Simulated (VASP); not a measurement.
# Ag in VASP: single point with PBE

Aim: the single point of Ag with PBE.

Program: VASP 6.6.1. These are calculated values, not measurements. Logs are shortened: lines on timing, memory, paths and dates and some standing lists are left out, and cuts for length are marked.

**1. The cell of the first run**

The cell holds a sublattice, 1 atom: a = 7.239 Å, b = 7.239 Å, c = 7.239 Å, α = 60.00°, β = 60.00°, γ = 60.00°.

**2. Single point, PBE**

The input, INCAR:

```
SYSTEM = Ag
PREC     = Accurate       ! precision mode
ENCUT    = 400            ! plane-wave cutoff, eV
EDIFF    = 1E-6           ! SCF threshold, eV
ISMEAR   = 0              ! smearing method
SIGMA    = 0.1            ! smearing width, eV
LREAL    = .False.        ! projectors in reciprocal space
LASPH    = .True.         ! aspherical terms in the spheres
NELM     = 120            ! most SCF steps
ALGO     = Normal         ! electronic algorithm
ISIF     = 2              ! what is computed and relaxed
LWAVE    = .False.        ! write WAVECAR
LCHARG   = .False.        ! write CHGCAR
GGA      = PE             ! functional
NBANDS   = 12             ! bands
GGA_COMPAT= .False.
```

The input, KPOINTS:

```
Automatic mesh
0
Gamma
  4 4 4
  0 0 0
```

The input, POSCAR:

```
Ag
1.0
    0.0000000000      5.1186890000      5.1186890000
    5.1186890000      0.0000000000      5.1186890000
    5.1186890000      5.1186890000      0.0000000000
Ag
1
Direct
    0.5000000000      0.5000000000      0.5000000000
```

Potentials or basis: VASP PAW PBE potentials, release 64 (Ag).

On the command line:

```sh
> cat potpaw_PBE.64/Ag/POTCAR > POTCAR
> mpirun -np 1 vasp_std > vasp.out
```

OUTCAR:

```text
SYSTEM = Ag
   PREC = Accurate
   ENCUT = 400
   EDIFF = 1E-6
   ISMEAR = 0
   LREAL = .False.
   LASPH = .True.
   NELM = 120
   ISIF = 2
   GGA = PE

 ion  position               nearest neighbor table
   1  0.500  0.500  0.500-

  LATTYP: Found a face centered cubic cell.
 ALAT       =    10.2373780000

  Lattice vectors:

 A1 = (   0.0000000000,   5.1186890000,   5.1186890000)
 A2 = (   5.1186890000,   0.0000000000,   5.1186890000)
 A3 = (   5.1186890000,   5.1186890000,   0.0000000000)

Analysis of symmetry for initial positions (statically):
=====================================================================
 Subroutine PRICEL returns:
 Original cell was already a primitive cell.

 Routine SETGRP: Setting up the symmetry group for a
 face centered cubic supercell.

 Subroutine GETGRP returns: Found 48 space group operations
 (whereof 48 operations were pure point group operations)
 out of a pool of 48 trial point group operations.

The static configuration has the point symmetry O_h .

Analysis of symmetry for dynamics (positions and initial velocities):
=====================================================================
 Subroutine PRICEL returns:
 Original cell was already a primitive cell.

 Routine SETGRP: Setting up the symmetry group for a
 face centered cubic supercell.

 Subroutine GETGRP returns: Found 48 space group operations
 (whereof 48 operations were pure point group operations)
 out of a pool of 48 trial point group operations.

The dynamic configuration has the point symmetry O_h .

 Subroutine INISYM returns: Found 48 space group operations
 (whereof 48 operations are pure point group operations),
 and found     1 'primitive' translations

----------------------------------------------------------------------------------------

                                     Primitive cell

  volume of cell :     268.2293

  direct lattice vectors                    reciprocal lattice vectors
     0.000000000  5.118689000  5.118689000    -0.097681262  0.097681262  0.097681262
     5.118689000  0.000000000  5.118689000     0.097681262 -0.097681262  0.097681262
     5.118689000  5.118689000  0.000000000     0.097681262  0.097681262 -0.097681262

  length of vectors
     7.238919405  7.238919405  7.238919405     0.169188908  0.169188908  0.169188908

  position of ions in fractional coordinates (direct lattice)
     0.500000000  0.500000000  0.500000000

  ion indices of the primitive-cell ions
   primitive index   ion index
                 1           1

----------------------------------------------------------------------------------------

 KPOINTS: Automatic mesh

Automatic generation of k-mesh.
 Grid dimensions read from file:
 generate k-points for:    4    4    4

 Generating k-lattice:

  Cartesian coordinates                     Fractional coordinates (reciprocal lattice)
    -0.024420315  0.024420315  0.024420315     0.250000000  0.000000000  0.000000000
     0.024420315 -0.024420315  0.024420315     0.000000000  0.250000000  0.000000000
     0.024420315  0.024420315 -0.024420315     0.000000000  0.000000000  0.250000000

  Length of vectors
     0.042297227  0.042297227  0.042297227

  Shift w.r.t. Gamma in fractional coordinates (k-lattice)
     0.000000000  0.000000000  0.000000000

 Subroutine IBZKPT returns following result:
 ===========================================

 Found      8 irreducible k-points:

 Following reciprocal coordinates:
            Coordinates               Weight
  0.000000  0.000000  0.000000      1.000000
  0.250000  0.000000  0.000000      8.000000
  0.500000  0.000000  0.000000      4.000000
  0.250000  0.250000  0.000000      6.000000
  0.500000  0.250000  0.000000     24.000000
 -0.250000  0.250000  0.000000     12.000000
  0.500000  0.500000  0.000000      3.000000
 -0.250000  0.500000  0.250000      6.000000
   k-points           NKPTS =      8   k-points in BZ     NKDIM =      8   number of bands    NBANDS=     12
   number of dos      NEDOS =    301   number of ions     NIONS =      1
   total plane-waves  NPLWV = 110592
   dimension x,y,z NGX =    48 NGY =   48 NGZ =   48
   dimension x,y,z NGXF=    96 NGYF=   96 NGZF=   96
   ions per type =               1
   NGX,Y,Z   is equivalent  to a cutoff of  11.02, 11.02, 11.02 a.u.
   NGXF,Y,Z  is equivalent  to a cutoff of  22.05, 22.05, 22.05 a.u.
 SYSTEM =  Ag
   PREC   = accura    normal or accurate (medium, high low for compatibility)
   ISTART =      0    job   : 0-new  1-cont  2-samecut
   ICHARG =      2    charge: 1-file 2-atom 10-const
   ISPIN  =      1    spin polarized calculation?
   LNONCOLLINEAR =      F non collinear calculations
   LSORBIT =      F    spin-orbit coupling
   LASPH  =      T    aspherical Exc in radial PAW
   ENCUT  =  400.0 eV  29.40 Ry    5.42 a.u.  11.80 11.80 11.80*2*pi/ulx,y,z
   NELM   =    120;   NELMIN=  2; NELMDL= -5     # of ELM steps
   EDIFF  = 0.1E-05   stopping-criterion for ELM
   LREAL  =      F    real-space projection
   EDIFFG = 0.1E-04   stopping-criterion for IOM
   NSW    =      0    number of steps for IOM
   IBRION =     -1    ionic relax: 0-MD 1-quasi-New 2-CG
   NFREE  =      0    steps in history (QN), initial steepest desc. (CG)
   ISIF   =      2    stress and relaxation
   ISYM   =      2    0-nonsym 1-usesym 2-fastsym
   POTIM  = 0.5000    time-step for ionic-motion
   TEBEG  =    0.0;   TEEND  =   0.0 temperature during run
   PSTRESS=    0.0 pullay stress
   NELECT =      11.0000    total number of electrons
   NUPDOWN=      -1.0000    fix difference up-down
   EMIN   =  10.00;   EMAX   =-10.00  energy-range for DOS
   EFERMI =   0.00;   METHOD = LEGACY
   ISMEAR =     0;   SIGMA  =   0.10  broadening in eV -4-tet -1-fermi 0-gaus
   EFERMI_NEDOS =   21; number of points for ismear=-14 and -15
   IALGO  =     38    algorithm
   IMIX   =      4    mixing-type and parameters
     AMIX     =   0.40;   BMIX     =  1.00
     AMIX_MAG =   1.60;   BMIX_MAG =  1.00
  volume/ion in A,a.u.               =     268.23      1810.10
  Fermi-wavevector in a.u.,A,eV,Ry     =   0.564552  1.066848  4.336429  0.318719
  Thomas-Fermi vector in A             =   1.602159
   LORBIT       =      0    0 simple, 1 ext, 2 COOP (PROOUT), +10 PAW based schemes
   GGA     = PE    functional components
   LHFCALC =     F    Hartree Fock is set to
   AEXX    =    0.0000 exact exchange contribution
   IVDW    =     0    specifies the selected vdW correction
   LEPSILON=     F    determine dielectric tensor
   LRPA    =     F    only Hartree local field effects (RPA)
 non-spin polarized calculation
 Gauss-broadening in eV      SIGMA  =   0.10
  energy-cutoff  :      400.00
  volume of cell :      268.23
 maximum number of plane-waves:      4909
   NGX = 23   NGY = 23   NGZ = 23

 number of electron      11.0000009 magnetization

 Free energy of the ion-electron system (eV)
  ---------------------------------------------------
  ext. energy  EPLUGINS =         0.00000000
  ---------------------------------------------------
  free energy    TOTEN  =        -0.08401154 eV

  energy without entropy =       -0.03759799  energy(sigma->0) =       -0.06080476

 E-fermi :  -3.5685     XC(G=0):  -2.5836

 val. band max:       -3.5688721060   @ k =   0.5000   0.0000   0.0000
 cond. band min:      -3.5430303716   @ k =   0.5000   0.2500   0.0000
 fundamental gap:      0.0258417344
 Fermi energy:        -3.5684611796

 k-point     1 :       0.0000    0.0000    0.0000
  band No.  band energies     occupation
      1      -6.6197      2.00000
      2      -6.6197      2.00000
      3      -6.6197      2.00000
      4      -6.6189      2.00000
      5      -6.6189      2.00000
      6      -3.7393      1.98433
      7       0.8666      0.00000
      8       0.8666      0.00000
      9       0.8666      0.00000
     10       0.9195      0.00000
     11       3.1824      0.00000
     12       3.1824      0.00000

 k-point     2 :       0.2500    0.0000    0.0000
  band No.  band energies     occupation
      1      -6.6195      2.00000
      2      -6.6195      2.00000
      3      -6.6195      2.00000
      4      -6.6185      2.00000
      5      -6.6185      2.00000
      6      -3.6592      1.80079
      7      -0.1114      0.00000
      8       0.7785      0.00000
      9       0.7785      0.00000
     10       1.6552      0.00000
     11       2.9546      0.00000
     12       3.2101      0.00000

 k-point     3 :       0.5000    0.0000    0.0000
  band No.  band energies     occupation
      1      -6.6195      2.00000
      2      -6.6195      2.00000
      3      -6.6193      2.00000
      4      -6.6177      2.00000
      5      -6.6177      2.00000
      6      -3.5689      1.00464
      7      -0.5554      0.00000
      8       0.7047      0.00000
      9       0.7047      0.00000
     10       1.6305      0.00000
     11       2.9573      0.00000
     12       2.9573      0.00000

 k-point     4 :       0.2500    0.2500    0.0000
  band No.  band energies     occupation
      1      -6.6201      2.00000
      2      -6.6192      2.00000
      3      -6.6186      2.00000
      4      -6.6186      2.00000
      5      -6.6183      2.00000
      6      -3.6331      1.63946
      7      -0.0771      0.00000
      8       0.5720      0.00000
      9       0.5720      0.00000
     10       1.9312      0.00000
     11       2.3292      0.00000
     12       2.9547      0.00000

 k-point     5 :       0.5000    0.2500    0.0000
  band No.  band energies     occupation
      1      -6.6199      2.00000
      2      -6.6192      2.00000
      3      -6.6186      2.00000
      4      -6.6182      2.00000
      5      -6.6177      2.00000
      6      -3.5430      0.71911
      7      -0.3630      0.00000
      8       0.1792      0.00000
      9       0.5061      0.00000
     10       1.8983      0.00000
     11       2.6590      0.00000
     12       3.0723      0.00000

 k-point     6 :      -0.2500    0.2500    0.0000
  band No.  band energies     occupation
      1      -6.6195      2.00000
      2      -6.6191      2.00000
      3      -6.6188      2.00000
      4      -6.6186      2.00000
      5      -6.6181      2.00000
      6      -3.5726      1.04625
      7      -0.2989      0.00000
      8       0.1520      0.00000
      9       0.6910      0.00000
     10       2.2023      0.00000
     11       2.6297      0.00000
     12       2.9825      0.00000

 k-point     7 :       0.5000    0.5000    0.0000
  band No.  band energies     occupation
      1      -6.6206      2.00000
      2      -6.6198      2.00000
      3      -6.6179      2.00000
      4      -6.6175      2.00000
      5      -6.6175      2.00000
      6      -3.5149      0.44871
      7      -0.4096      0.00000
      8       0.3522      0.00000
      9       0.3522      0.00000
     10       1.4412      0.00000
     11       1.9845      0.00000
     12       4.1554      0.00000

 k-point     8 :      -0.2500    0.5000    0.2500
  band No.  band energies     occupation
      1      -6.6193      2.00000
      2      -6.6190      2.00000
      3      -6.6190      2.00000
      4      -6.6183      2.00000
      5      -6.6175      2.00000
      6      -3.5129      0.43238
      7      -0.1198      0.00000
      8      -0.1198      0.00000
      9       0.1709      0.00000
     10       2.2622      0.00000
     11       2.9440      0.00000
     12       3.0248      0.00000

------------------------ aborting loop because EDIFF is reached ----------------------------------------

  FORCE on cell =-STRESS in cart. coord.  units (eV):
  Direction    XX          YY          ZZ          XY          YZ          ZX
  --------------------------------------------------------------------------------------
  -------------------------------------------------------------------------------------
  Total       -0.1283692     -0.1283692     -0.1283692      0.0000000     -0.0000000      0.0000000
  in kB       -0.7667701     -0.7667701     -0.7667701      0.0000000     -0.0000000      0.0000000
  external PRESSURE =      -0.7667701 kB  Pullay stress =       0.0000000 kB

 VOLUME and BASIS-vectors are now :
 -----------------------------------------------------------------------------
  energy-cutoff  :      400.00
  volume of cell :      268.23
      direct lattice vectors                 reciprocal lattice vectors
     0.000000000  5.118689000  5.118689000    -0.097681262  0.097681262  0.097681262
     5.118689000  0.000000000  5.118689000     0.097681262 -0.097681262  0.097681262
     5.118689000  5.118689000  0.000000000     0.097681262  0.097681262 -0.097681262

 POSITION                                       TOTAL-FORCE (eV/Angst)
 -----------------------------------------------------------------------------------
      5.11869      5.11869      5.11869         0.000000     -0.000000      0.000000
 -----------------------------------------------------------------------------------
    total drift:                               -0.000000     -0.000000     -0.000000

  FREE ENERGIE OF THE ION-ELECTRON SYSTEM (eV)
  ---------------------------------------------------
  free  energy   TOTEN  =        -0.0840115396 eV

  energy  without entropy=       -0.0375979855  energy(sigma->0) =       -0.06080476
```

It took 24 s on 1 thread of Intel Xeon 8259CL, shared host; peak memory 0.29 GiB.

What came out:

- Free energy: -0.0840 eV
- Pressure: -0.1 GPa

Levels at points of the mesh, in eV from the Fermi level:
```tsv
k point	band 2	band 3	band 4	band 5	band 6	band 7	band 8	band 9	band 10	band 11
(0.00, 0.00, 0.00)	-3.05	-3.05	-3.05	-3.05	-0.17	4.44	4.44	4.44	4.49	6.75
(0.50, 0.00, 0.00)	-3.05	-3.05	-3.05	-3.05	0.00	3.01	4.27	4.27	5.20	6.53
(0.50, 0.50, 0.00)	-3.05	-3.05	-3.05	-3.05	0.05	3.16	3.92	3.92	5.01	5.55
```
